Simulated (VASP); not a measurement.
# Al12O in VASP: notebook, part 2 of 2

VASP 6.6.1. Earlier steps stand in the parts before.

### Step 4. Single point, PBE

INCAR reads:

```
PREC = Accurate ; ENCUT = 520
EDIFF = 1E-6 ; ISMEAR = 0
SIGMA = 0.1 ; LREAL = False
LASPH = True ; NELM = 60
ALGO = Normal ; ISIF = 2
LWAVE = False ; LCHARG = False
LDIPOL = True ; IDIPOL = 3
DIPOL = 0.5 0.5 0.328 ; GGA = PE
NBANDS = 33
```

KPOINTS reads:

```
regular mesh
0
Gamma
  6 6 1
```

POSCAR reads:

```
Al12O
1.0
    5.7135165837      0.0000000000      0.0000000000
   -2.8567582918      4.9480505064      0.0000000000
    0.0000000000      0.0000000000     20.1013782092
Al O
12 1
Direct
    0.3333333333      0.1666666667      0.1989913308
    0.3333333333      0.6666666666      0.1989913308
    0.8333333333      0.1666666667      0.1989913308
    0.8333333333      0.6666666666      0.1989913308
    0.1666666667      0.3333333333      0.3134471539
    0.1666666667      0.8333333334      0.3134471539
    0.6666666667      0.3333333334      0.3134471539
    0.6666666667      0.8333333333      0.3134471539
    0.0000000000      0.0000000000      0.4278999241
    0.0000000000      0.5000000000      0.4278999241
    0.5000000000      0.0000000000      0.4278999241
    0.5000000000      0.5000000000      0.4278999241
    0.1666666667      0.0833333334      0.4999769484
```

Potentials or basis: VASP PAW PBE potentials, release 64 (Al, O).

Launch:

```bash
> cat potpaw_PBE.64/Al/POTCAR potpaw_PBE.64/O/POTCAR > POTCAR
> mpirun -np 1 vasp_std > vasp.out
```

OUTCAR:

```text
PREC = Accurate
   ENCUT = 520
   EDIFF = 1E-6
   ISMEAR = 0
   LREAL = False
   LASPH = True
   NELM = 60
   ISIF = 2
   GGA = PE

 ion  position               nearest neighbor table
   1  0.333  0.167  0.199-   5 2.83   6 2.83   7 2.83   2 2.86   4 2.86   3 2.86   3 2.86   4 2.86
                             2 2.86
   2  0.333  0.667  0.199-   5 2.83   6 2.83   8 2.83   1 2.86   3 2.86   4 2.86   4 2.86   3 2.86
                             1 2.86
   3  0.833  0.167  0.199-   7 2.83   8 2.83   5 2.83   4 2.86   2 2.86   1 2.86   1 2.86   2 2.86
                             4 2.86
   4  0.833  0.667  0.199-   7 2.83   8 2.83   6 2.83   3 2.86   1 2.86   2 2.86   2 2.86   1 2.86
                             3 2.86
   5  0.167  0.333  0.313-   9 2.83  12 2.83  10 2.83   1 2.83   2 2.83   3 2.83   6 2.86   7 2.86
                             8 2.86   8 2.86   7 2.86   6 2.86
   6  0.167  0.833  0.313-   9 2.83  11 2.83  10 2.83   1 2.83   2 2.83   4 2.83   5 2.86   8 2.86
                             7 2.86   7 2.86   8 2.86   5 2.86
   7  0.667  0.333  0.313-  12 2.83  10 2.83  11 2.83   4 2.83   3 2.83   1 2.83   8 2.86   5 2.86
                             6 2.86   6 2.86   5 2.86   8 2.86
   8  0.667  0.833  0.313-  12 2.83   9 2.83  11 2.83   4 2.83   3 2.83   2 2.83   7 2.86   6 2.86
                             5 2.86   5 2.86   6 2.86   7 2.86
   9  0.000  0.000  0.428-  13 1.67   6 2.83   5 2.83   8 2.83  10 2.86  10 2.86  11 2.86  11 2.86
                            12 2.86  12 2.86
  10  0.000  0.500  0.428-   7 2.83   5 2.83   6 2.83   9 2.86   9 2.86  12 2.86  12 2.86  11 2.86
                            11 2.86
  11  0.500  0.000  0.428-  13 2.62   6 2.83   8 2.83   7 2.83  12 2.86  12 2.86   9 2.86   9 2.86
                            10 2.86  10 2.86
  12  0.500  0.500  0.428-  13 2.62   7 2.83   8 2.83   5 2.83  11 2.86  11 2.86  10 2.86  10 2.86
                             9 2.86   9 2.86
  13  0.167  0.083  0.500-   9 1.67  12 2.62  11 2.62

  LATTYP: Found a hexagonal cell.
 ALAT       =     5.7135165837
 C/A-ratio  =     3.5182147308

  Lattice vectors:

 A1 = (   5.7135165837,   0.0000000000,   0.0000000000)
 A2 = (  -2.8567582918,   4.9480505064,   0.0000000000)
 A3 = (   0.0000000000,   0.0000000000,  20.1013782092)

Analysis of symmetry for initial positions (statically):
=====================================================================
 Subroutine PRICEL returns:
 Original cell was already a primitive cell.

 Routine SETGRP: Setting up the symmetry group for a
 hexagonal supercell.

 Subroutine GETGRP returns: Found  2 space group operations
 (whereof  2 operations were pure point group operations)
 out of a pool of 24 trial point group operations.

The static configuration has the point symmetry C_1h.

Analysis of symmetry for dynamics (positions and initial velocities):
=====================================================================
 Subroutine PRICEL returns:
 Original cell was already a primitive cell.

 Routine SETGRP: Setting up the symmetry group for a
 hexagonal supercell.

 Subroutine GETGRP returns: Found  2 space group operations
 (whereof  2 operations were pure point group operations)
 out of a pool of 24 trial point group operations.

The dynamic configuration has the point symmetry C_1h.

 Subroutine INISYM returns: Found  2 space group operations
 (whereof  2 operations are pure point group operations),
 and found     1 'primitive' translations

----------------------------------------------------------------------------------------

[... 99 lines left out ...]
   LASPH  =      T    aspherical Exc in radial PAW
   ENCUT  =  520.0 eV  38.22 Ry    6.18 a.u.  10.62 10.62 37.38*2*pi/ulx,y,z
   NELM   =     60;   NELMIN=  2; NELMDL= -5     # of ELM steps
   EDIFF  = 0.1E-05   stopping-criterion for ELM
   LREAL  =      F    real-space projection
   EDIFFG = 0.1E-04   stopping-criterion for IOM
   NSW    =      0    number of steps for IOM
   IBRION =     -1    ionic relax: 0-MD 1-quasi-New 2-CG
   NFREE  =      0    steps in history (QN), initial steepest desc. (CG)
   ISIF   =      2    stress and relaxation
   ISYM   =      2    0-nonsym 1-usesym 2-fastsym
   POTIM  = 0.5000    time-step for ionic-motion
   TEBEG  =    0.0;   TEEND  =   0.0 temperature during run
   PSTRESS=    0.0 pullay stress
   NELECT =      42.0000    total number of electrons
   NUPDOWN=      -1.0000    fix difference up-down
   EMIN   =  10.00;   EMAX   =-10.00  energy-range for DOS
   EFERMI =   0.00;   METHOD = LEGACY
   ISMEAR =     0;   SIGMA  =   0.10  broadening in eV -4-tet -1-fermi 0-gaus
   EFERMI_NEDOS =   21; number of points for ismear=-14 and -15
   IALGO  =     38    algorithm
   IMIX   =      4    mixing-type and parameters
     AMIX     =   0.40;   BMIX     =  1.00
     AMIX_MAG =   1.60;   BMIX_MAG =  1.00
  volume/ion in A,a.u.               =      43.71       295.00
  Fermi-wavevector in a.u.,A,eV,Ry     =   0.687021  1.298282  6.421924  0.471998
  Thomas-Fermi vector in A             =   1.767417
   LORBIT       =      0    0 simple, 1 ext, 2 COOP (PROOUT), +10 PAW based schemes
   GGA     = PE    functional components
   LHFCALC =     F    Hartree Fock is set to
   AEXX    =    0.0000 exact exchange contribution
   IVDW    =     0    specifies the selected vdW correction
   LEPSILON=     F    determine dielectric tensor
   LRPA    =     F    only Hartree local field effects (RPA)
 non-spin polarized calculation
 Gauss-broadening in eV      SIGMA  =   0.10
  energy-cutoff  :      520.00
  volume of cell :      568.28
 maximum number of plane-waves:     15351
   NGX = 21   NGY = 21   NGZ = 75

 dipolmoment           0.000000      0.000000     -0.127648 electrons x Angstroem

 number of electron      42.0000004 magnetization

 dipolmoment           0.000000      0.000000      0.258623 electrons x Angstroem

 Free energy of the ion-electron system (eV)
  ---------------------------------------------------
  ext. energy  EPLUGINS =         0.00000000
  ---------------------------------------------------
  free energy    TOTEN  =       -49.24224105 eV

  energy without entropy =      -49.22064451  energy(sigma->0) =      -49.23144278

 E-fermi :  -0.1774     XC(G=0):  -4.5304

 val. band max:       -0.3257702930   @ k =   0.0000   0.5000   0.0000
 cond. band min:      -0.1653291500   @ k =   0.0000   0.3333   0.0000
 fundamental gap:      0.1604411430
 Fermi energy:        -0.1773766846

 k-point     1 :       0.0000    0.0000    0.0000
  band No.  band energies     occupation
      1     -17.6174      2.00000
      2     -10.7630      2.00000
      3      -8.9500      2.00000
      4      -6.1543      2.00000
      5      -5.0342      2.00000
      6      -4.9996      2.00000
[... 457 lines left out ...]
     32       3.2206      0.00000
     33       3.3409      0.00000

------------------------ aborting loop because EDIFF is reached ----------------------------------------

 vacuum level on the upper side and lower side of the slab       (xc-potential included)         0.784        -0.829

  FORCE on cell =-STRESS in cart. coord.  units (eV):
  Direction    XX          YY          ZZ          XY          YZ          ZX
  --------------------------------------------------------------------------------------
  -------------------------------------------------------------------------------------
  Total       -3.7212559     -3.3286867      1.2882143     -0.3399749      1.7340453      3.0034544
  in kB      -10.4914779     -9.3846926      3.6319115     -0.9585042      4.8888598      8.4677530
  external PRESSURE =      -5.4147530 kB  Pullay stress =       0.0000000 kB

 VOLUME and BASIS-vectors are now :
 -----------------------------------------------------------------------------
  energy-cutoff  :      520.00
  volume of cell :      568.28
      direct lattice vectors                 reciprocal lattice vectors
     5.713516584  0.000000000  0.000000000     0.175023558  0.101049898  0.000000000
    -2.856758292  4.948050506  0.000000000     0.000000000  0.202099796  0.000000000
     0.000000000  0.000000000 20.101378209     0.000000000  0.000000000  0.049747833

 POSITION                                       TOTAL-FORCE (eV/Angst)
 -----------------------------------------------------------------------------------
      1.42838      0.82468      4.00000         0.044247      0.025546     -0.043949
      0.00000      3.29870      4.00000        -0.045135     -0.026059     -0.132735
      4.28514      0.82468      4.00000        -0.014287     -0.004103     -0.126266
      2.85676      3.29870      4.00000        -0.010697     -0.010321     -0.126266
      0.00000      1.64935      6.30072        -0.041709      0.015162      0.176931
     -1.42838      4.12338      6.30072        -0.007724     -0.043702      0.176931
      2.85676      1.64935      6.30072        -0.006394     -0.003692      0.007686
      1.42838      4.12338      6.30072         0.020344      0.011746     -0.027700
      0.00000      0.00000      8.60138        -1.169632     -0.675287     -0.889282
     -1.42838      2.47403      8.60138        -0.130657     -0.075435     -0.106772
      2.85676      0.00000      8.60138        -0.320648     -0.106802      0.510918
      1.42838      2.47403      8.60138        -0.252817     -0.224288      0.510918
      0.71419      0.41234     10.05023         1.935111      1.117237      0.069586
 -----------------------------------------------------------------------------------
    total drift:                               -0.000084     -0.000049     -0.000164

  FREE ENERGIE OF THE ION-ELECTRON SYSTEM (eV)
  ---------------------------------------------------
  free  energy   TOTEN  =       -49.2422410520 eV

  energy  without entropy=      -49.2206445146  energy(sigma->0) =      -49.23144278

 vacuum level on the upper side and lower side of the slab         5.409         3.749
```

Wall time 13 min (1 thread of Intel Xeon 6975P-C (Granite Rapids), shared host); peak memory 0.66 GiB.

Results:

```
Free energy            : -49.2422 eV
Largest force          : 2.236 eV/Å
Band gap on the k mesh : zero (bands 21 and 22 overlap by 0.71 eV)
```

Forces on the atoms (eV/Å):
```
Al   0.044  0.026 -0.044
Al  -0.045 -0.026 -0.133
Al  -0.014 -0.004 -0.126
Al  -0.011 -0.010 -0.126
Al  -0.042  0.015  0.177
Al  -0.008 -0.044  0.177
Al  -0.006 -0.004  0.008
Al   0.020  0.012 -0.028
Al  -1.170 -0.675 -0.889
Al  -0.131 -0.075 -0.107
Al  -0.321 -0.107  0.511
Al  -0.253 -0.224  0.511
O    1.935  1.117  0.070
```

Levels at points of the mesh, in eV from the Fermi level:
```tsv
k point	band 17	band 18	band 19	band 20	band 21	band 22	band 23	band 24	band 25	band 26
(0.00, 0.00, 0.00)	-2.76	-2.26	-2.09	-1.65	-0.36	-0.26	-0.18	0.44	0.60	0.66
(0.50, 0.00, 0.00)	-1.01	-0.93	-0.52	-0.46	-0.25	0.13	0.94	1.26	1.60	1.68
(0.00, 0.50, 0.00)	-1.02	-0.81	-0.52	-0.36	-0.15	0.06	0.96	1.18	1.47	1.56
```

### Step 5. Relaxation of the atoms, PBE

INCAR reads:

```
ALGO = Fast
DIPOL = 0.5 0.5 0.326
EDIFF = 1E-6
EDIFFG = -0.025
ENCUT = 520
GGA = PE
IBRION = 2
IDIPOL = 3
ISIF = 2
ISMEAR = 0
KPAR = 4
LASPH = True
LCHARG = False
LDIPOL = True
LREAL = False
LWAVE = False
NELM = 60
NSW = 36
PREC = Accurate
SIGMA = 0.1
```

KPOINTS reads:

```
k-points
0
Gamma
  6 6 1
```

POSCAR reads:

```
Al12O
1.0
    5.7135165837      0.0000000000      0.0000000000
   -2.8567582918      4.9480505064      0.0000000000
    0.0000000000      0.0000000000     20.1013782092
Al O
12 1
Selective dynamics
Direct
    0.3333333333      0.1666666667      0.1989913308  F F F
    0.3333333333      0.6666666667      0.1989913308  F F F
    0.8333333333      0.1666666667      0.1989913308  F F F
    0.8333333333      0.6666666667      0.1989913308  F F F
    0.1666666667      0.3333333333      0.3134471539  F F F
    0.1666666667      0.8333333333      0.3134471539  F F F
    0.6666666667      0.3333333333      0.3134471539  F F F
    0.6666666667      0.8333333333      0.3134471539  F F F
    0.0000000000      0.0000000000      0.4278999241  F F F
    0.0000000000      0.5000000000      0.4278999241  F F F
    0.5000000000      0.0000000000      0.4278999241  F F F
    0.5000000000      0.5000000000      0.4278999241  F F F
    0.0000000000      0.2500000000      0.4761662842  F F T
```

Launch:

```bash
> cat potpaw_PBE.64/Al/POTCAR potpaw_PBE.64/O/POTCAR > POTCAR
> mpirun -np 4 vasp_std > vasp.out
```

Wall time 6.1 min (4 MPI ranks of Oxide Virtual Turin-like, shared host); peak memory 0.71 GiB.

Results (log left out):

| Quantity | Value |
| --- | --- |
| Free energy | -50.5433 eV |
| Energy gained by relaxing | 4.6 meV/atom |
| Ionic steps | 3 |
| Band gap on the k mesh | zero (bands 21 and 22 overlap by 0.57 eV) |

The path:
```csv
step,energy change (eV),largest force on free atoms (eV/Å),pressure (GPa)
1,0.0000,1.3036,-0.03
2,-0.0533,0.4020,-0.29
3,-0.0592,0.0018,-0.40
```

Final structure:
```cif
data_structure
_symmetry_space_group_name_H-M 'P 1'
_symmetry_Int_Tables_number 1
_cell_length_a 5.7135
_cell_length_b 5.7135
_cell_length_c 20.1014
_cell_angle_alpha 90.000
_cell_angle_beta 90.000
_cell_angle_gamma 120.000
_cell_volume 568.28
loop_
_atom_site_label
_atom_site_type_symbol
_atom_site_fract_x
_atom_site_fract_y
_atom_site_fract_z
_atom_site_occupancy
Al1 Al 0.33333 0.16667 0.19899 1
Al2 Al 0.33333 0.66667 0.19899 1
Al3 Al 0.83333 0.16667 0.19899 1
Al4 Al 0.83333 0.66667 0.19899 1
Al5 Al 0.16667 0.33333 0.31345 1
Al6 Al 0.16667 0.83333 0.31345 1
Al7 Al 0.66667 0.33333 0.31345 1
Al8 Al 0.66667 0.83333 0.31345 1
Al9 Al 0.00000 0.00000 0.42790 1
Al10 Al 0.00000 0.50000 0.42790 1
Al11 Al 0.50000 0.00000 0.42790 1
Al12 Al 0.50000 0.50000 0.42790 1
O1 O 0.00000 0.25000 0.48076 1
```

Levels at points of the mesh, in eV from the Fermi level:
| k point | band 17 | band 18 | band 19 | band 20 | band 21 | band 22 | band 23 | band 24 | band 25 | band 26 |
| --- | --- | --- | --- | --- | --- | --- | --- | --- | --- | --- |
| (0.00, 0.00, 0.00) | -2.80 | -2.41 | -2.25 | -1.74 | -0.42 | -0.28 | -0.22 | 0.65 | 0.67 | 0.82 |
| (0.50, 0.00, 0.00) | -1.36 | -0.79 | -0.56 | -0.18 | -0.18 | 0.04 | 0.94 | 1.09 | 1.44 | 1.57 |
| (0.00, 0.50, 0.00) | -1.27 | -0.81 | -0.55 | -0.44 | -0.23 | 0.14 | 0.94 | 1.23 | 1.51 | 1.61 |

### Step 6. The runs side by side

| task | cell | atoms held fixed (from 0) | atoms held along some axes (from 0) | gap on the mesh (eV) | largest force (eV/Å) |
| --- | --- | --- | --- | --- | --- |
| single point | a = 5.714, b = 5.714, c = 20.101 Å, angles 90.0, 90.0, 120.0°, 13 atoms, atomic positions A | - | - | none | 0.67 |
| single point | a = 5.714, b = 5.714, c = 20.101 Å, angles 90.0, 90.0, 120.0°, 13 atoms, atomic positions B | - | - | none | 1.93 |
| single point | a = 5.714, b = 5.714, c = 20.101 Å, angles 90.0, 90.0, 120.0°, 13 atoms, atomic positions C | - | - | none | 2.24 |
| relaxation of the atoms | atoms relaxed from a = 5.714, b = 5.714, c = 20.101 Å, angles 90.0, 90.0, 120.0°, 13 atoms, atomic positions D | [0, 1, 2, 3, 4, 5, 6, 7, 8, 9, 10, 11] | atom 12 along a and b | none | - |

Alike in all rows: level PBE; potentials or basis VASP PAW PBE potentials, release 64 (Al, O); no spin polarisation; k mesh 6 × 6 × 1; cutoff (eV) 520; smearing gaussian 0.1 eV.

Total energies depend on the potentials used, so only differences within one code and one set of settings carry meaning.

The gap in the log of VASP goes by the Fermi energy; the results here count the filled bands.